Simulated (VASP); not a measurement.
# Si in VASP: single point with LDA

Aim: the single point of Si with LDA.

Program: VASP 6.6.1. These are calculated values, not measurements. Logs are shortened: lines on timing, memory, paths and dates and some standing lists are left out, and cuts for length are marked.

## (1) The cell of the first run

The cell holds a slab with vacuum, 10 atoms: a = 3.820 Å, b = 3.820 Å, c = 28.255 Å, α = 90.00°, β = 90.00°, γ = 120.00°.

## (2) Single point, LDA

INCAR reads:

```
SYSTEM = Si
PREC = Accurate ; ENCUT = 400
EDIFF = 1E-6 ; ISMEAR = 0
SIGMA = 0.05 ; LREAL = .False.
LASPH = .True. ; NELM = 120
ALGO = Normal ; ISIF = 2
LWAVE = .False. ; LCHARG = .False.
LDIPOL = .True. ; IDIPOL = 3
DIPOL = 0.5 0.5 0.500 ; GGA = CA
NBANDS = 31 ; GGA_COMPAT = .False.
NELMDL = -8
```

KPOINTS reads:

```
Automatic mesh
0
Gamma
  9 9 1
  0 0 0
```

POSCAR reads:

```
Si
1.0
    3.8197684508      0.0000000000      0.0000000000
   -1.9098842254      3.3080165150      0.0000000000
    0.0000000000      0.0000000000     28.2550184900
Si
10
Direct
    0.3333333333      0.6666666667      0.2654395715
    0.0000000000      0.0000000000      0.2930349160
    0.0000000000      0.0000000000      0.3758209496
    0.6666666667      0.3333333333      0.4034162941
    0.6666666667      0.3333333333      0.4862023277
    0.3333333333      0.6666666667      0.5137976723
    0.3333333333      0.6666666667      0.5965837059
    0.0000000000      0.0000000000      0.6241790504
    0.0000000000      0.0000000000      0.7069650840
    0.6666666667      0.3333333333      0.7345604285
```

Potentials or basis: VASP PAW LDA potentials, release 64 (Si).

Launch:

```bash
cat potpaw_LDA.64/Si/POTCAR > POTCAR
mpirun -np 1 vasp_std > vasp.out
```

OUTCAR:

```text
SYSTEM = Si
   PREC = Accurate
   ENCUT = 400
   EDIFF = 1E-6
   ISMEAR = 0
   LREAL = .False.
   LASPH = .True.
   NELM = 120
   ISIF = 2
   GGA = CA
   NELMDL = -8

 ion  position               nearest neighbor table
   1  0.333  0.667  0.265-   2 2.34   2 2.34   2 2.34
   2  0.000  0.000  0.293-   1 2.34   1 2.34   1 2.34   3 2.34
   3  0.000  0.000  0.376-   4 2.34   4 2.34   4 2.34   2 2.34
   4  0.667  0.333  0.403-   3 2.34   3 2.34   3 2.34   5 2.34
   5  0.667  0.333  0.486-   4 2.34   6 2.34   6 2.34   6 2.34
   6  0.333  0.667  0.514-   7 2.34   5 2.34   5 2.34   5 2.34
   7  0.333  0.667  0.597-   8 2.34   8 2.34   8 2.34   6 2.34
   8  0.000  0.000  0.624-   7 2.34   7 2.34   7 2.34   9 2.34
   9  0.000  0.000  0.707-  10 2.34  10 2.34  10 2.34   8 2.34
  10  0.667  0.333  0.735-   9 2.34   9 2.34   9 2.34

  LATTYP: Found a hexagonal cell.
 ALAT       =     3.8197684508
 C/A-ratio  =     7.3970500709

  Lattice vectors:

 A1 = (   3.8197684508,   0.0000000000,   0.0000000000)
 A2 = (  -1.9098842254,   3.3080165150,   0.0000000000)
 A3 = (   0.0000000000,   0.0000000000,  28.2550184900)

Analysis of symmetry for initial positions (statically):
=====================================================================
 Subroutine PRICEL returns:
 Original cell was already a primitive cell.

 Routine SETGRP: Setting up the symmetry group for a
 hexagonal supercell.

 Subroutine GETGRP returns: Found 12 space group operations
 (whereof 12 operations were pure point group operations)
 out of a pool of 24 trial point group operations.

The static configuration has the point symmetry D_3d.

Analysis of symmetry for dynamics (positions and initial velocities):
=====================================================================
 Subroutine PRICEL returns:
 Original cell was already a primitive cell.

 Routine SETGRP: Setting up the symmetry group for a
 hexagonal supercell.

 Subroutine GETGRP returns: Found 12 space group operations
 (whereof 12 operations were pure point group operations)
 out of a pool of 24 trial point group operations.

The dynamic configuration has the point symmetry D_3d.

 Subroutine INISYM returns: Found 12 space group operations
 (whereof 12 operations are pure point group operations),
 and found     1 'primitive' translations

[... 112 lines left out ...]
   ISMEAR =     0;   SIGMA  =   0.05  broadening in eV -4-tet -1-fermi 0-gaus
   EFERMI_NEDOS =   21; number of points for ismear=-14 and -15
   IALGO  =     38    algorithm
   IMIX   =      4    mixing-type and parameters
     AMIX     =   0.40;   BMIX     =  1.00
     AMIX_MAG =   1.60;   BMIX_MAG =  1.00
  volume/ion in A,a.u.               =      35.70       240.93
  Fermi-wavevector in a.u.,A,eV,Ry     =   0.789214  1.491398  8.474506  0.622859
  Thomas-Fermi vector in A             =   1.894311
   LORBIT       =      0    0 simple, 1 ext, 2 COOP (PROOUT), +10 PAW based schemes
   GGA     = CA    functional components
   LHFCALC =     F    Hartree Fock is set to
   AEXX    =    0.0000 exact exchange contribution
   IVDW    =     0    specifies the selected vdW correction
   LEPSILON=     F    determine dielectric tensor
   LRPA    =     F    only Hartree local field effects (RPA)
 non-spin polarized calculation
 Gauss-broadening in eV      SIGMA  =   0.05
  energy-cutoff  :      400.00
  volume of cell :      357.03
 maximum number of plane-waves:      6537
 NGX is ok and might be reduce to    28

 dipolmoment           0.000000      0.000000      0.000000 electrons x Angstroem

 number of electron      40.0000001 magnetization

 dipolmoment           0.000000      0.000000     -0.000000 electrons x Angstroem

 Free energy of the ion-electron system (eV)
  ---------------------------------------------------
  ext. energy  EPLUGINS =         0.00000000
  ---------------------------------------------------
  free energy    TOTEN  =       -56.71390413 eV

  energy without entropy =      -56.69801990  energy(sigma->0) =      -56.70596202

 E-fermi :   1.0497     XC(G=0):  -5.8848

 val. band max:        1.0202150014   @ k =   0.2222   0.0000   0.0000
 cond. band min:       1.0503604058   @ k =   0.4444   0.0000   0.0000
 fundamental gap:      0.0301454044
 Fermi energy:         1.0496762288

 k-point     1 :       0.0000    0.0000    0.0000
  band No.  band energies     occupation
      1     -10.9872      2.00000
      2     -10.5403      2.00000
      3      -9.9605      2.00000
      4      -9.2643      2.00000
      5      -8.8166      2.00000
      6      -5.5669      2.00000
[... 397 lines left out ...]
     30       6.2799      0.00000
     31       6.7820      0.00000

------------------------ aborting loop because EDIFF is reached ----------------------------------------

 vacuum level on the upper side and lower side of the slab       (xc-potential included)        -0.099        -0.099

  FORCE on cell =-STRESS in cart. coord.  units (eV):
  Direction    XX          YY          ZZ          XY          YZ          ZX
  --------------------------------------------------------------------------------------
  -------------------------------------------------------------------------------------
  Total       -0.5771541     -0.5771541     -1.0134167      0.0000000     -0.0000000      0.0000000
  in kB       -2.5900136     -2.5900136     -4.5477684      0.0000000     -0.0000000      0.0000000
  external PRESSURE =      -3.2425985 kB  Pullay stress =       0.0000000 kB

 VOLUME and BASIS-vectors are now :
 -----------------------------------------------------------------------------
  energy-cutoff  :      400.00
  volume of cell :      357.03
      direct lattice vectors                 reciprocal lattice vectors
     3.819768451  0.000000000  0.000000000     0.261795973  0.151147976  0.000000000
    -1.909884225  3.308016515  0.000000000     0.000000000  0.302295952  0.000000000
     0.000000000  0.000000000 28.255018490     0.000000000  0.000000000  0.035391943

 POSITION                                       TOTAL-FORCE (eV/Angst)
 -----------------------------------------------------------------------------------
     -0.00000      2.20534      7.50000        -0.000000      0.000000      0.730316
      0.00000      0.00000      8.27971         0.000000      0.000000     -0.768541
      0.00000      0.00000     10.61883        -0.000000      0.000000      0.160115
      1.90988      1.10267     11.39853        -0.000000      0.000000     -0.163145
      1.90988      1.10267     13.73766        -0.000000      0.000000      0.069305
     -0.00000      2.20534     14.51736         0.000000     -0.000000     -0.069305
     -0.00000      2.20534     16.85648         0.000000     -0.000000      0.163145
      0.00000      0.00000     17.63619        -0.000000      0.000000     -0.160115
      0.00000      0.00000     19.97531        -0.000000     -0.000000      0.768541
      1.90988      1.10267     20.75502         0.000000     -0.000000     -0.730316
 -----------------------------------------------------------------------------------
    total drift:                                0.000000     -0.000000     -0.000000

  FREE ENERGIE OF THE ION-ELECTRON SYSTEM (eV)
  ---------------------------------------------------
  free  energy   TOTEN  =       -56.7139041350 eV

  energy  without entropy=      -56.6980199043  energy(sigma->0) =      -56.70596202

 vacuum level on the upper side and lower side of the slab         5.899         5.899
```

OSZICAR:

```text
N       E                     dE             d eps       ncg     rms          rms(c)
DAV:   1     0.130367358767E+03    0.13037E+03   -0.12149E+04   744   0.806E+02
DAV:   2    -0.457294300046E+02   -0.17610E+03   -0.17046E+03  1043   0.155E+02
DAV:   3    -0.576964490181E+02   -0.11967E+02   -0.11751E+02   891   0.403E+01
DAV:   4    -0.581710094133E+02   -0.47456E+00   -0.47281E+00  1146   0.971E+00
[... 18 lines left out ...]
DAV:  23    -0.567138904414E+02   -0.40100E-04   -0.37067E-06   749   0.344E-03    0.907E-04
DAV:  24    -0.567138977160E+02   -0.72746E-05   -0.35379E-07   744   0.149E-03    0.545E-04
DAV:  25    -0.567139024833E+02   -0.47673E-05   -0.30756E-07   669   0.973E-04    0.282E-04
DAV:  26    -0.567139038734E+02   -0.13901E-05   -0.86890E-08   674   0.561E-04    0.190E-04
DAV:  27    -0.567139041350E+02   -0.26161E-06   -0.12949E-08   582   0.316E-04
   1 F= -.56713904E+02 E0= -.56705962E+02  d E =-.158842E-01
```

It took 3.1 min on 1 thread of Intel Xeon 8481C, shared host; peak memory 0.3 GiB.

What came out:

* Free energy: -56.7139 eV
* Largest force: 0.769 eV/Å
* Band gap on the k mesh: zero (bands 20 and 21 overlap by 0.28 eV)

Forces on the atoms (eV/Å):
```
Si   0.000  0.000  0.730
Si   0.000  0.000 -0.769
Si   0.000  0.000  0.160
Si   0.000  0.000 -0.163
Si   0.000  0.000  0.069
Si   0.000  0.000 -0.069
Si   0.000  0.000  0.163
Si   0.000  0.000 -0.160
Si   0.000  0.000  0.769
Si   0.000  0.000 -0.730
```

Levels at points of the mesh, in eV from the Fermi level:
```tsv
k point	band 17	band 18	band 19	band 20	band 21	band 22	band 23	band 24
(0.00, 0.00, 0.00)	-0.17	-0.04	-0.03	-0.03	0.60	1.47	1.81	2.17
```

The gap in the log of VASP goes by the Fermi energy; the results here count the filled bands.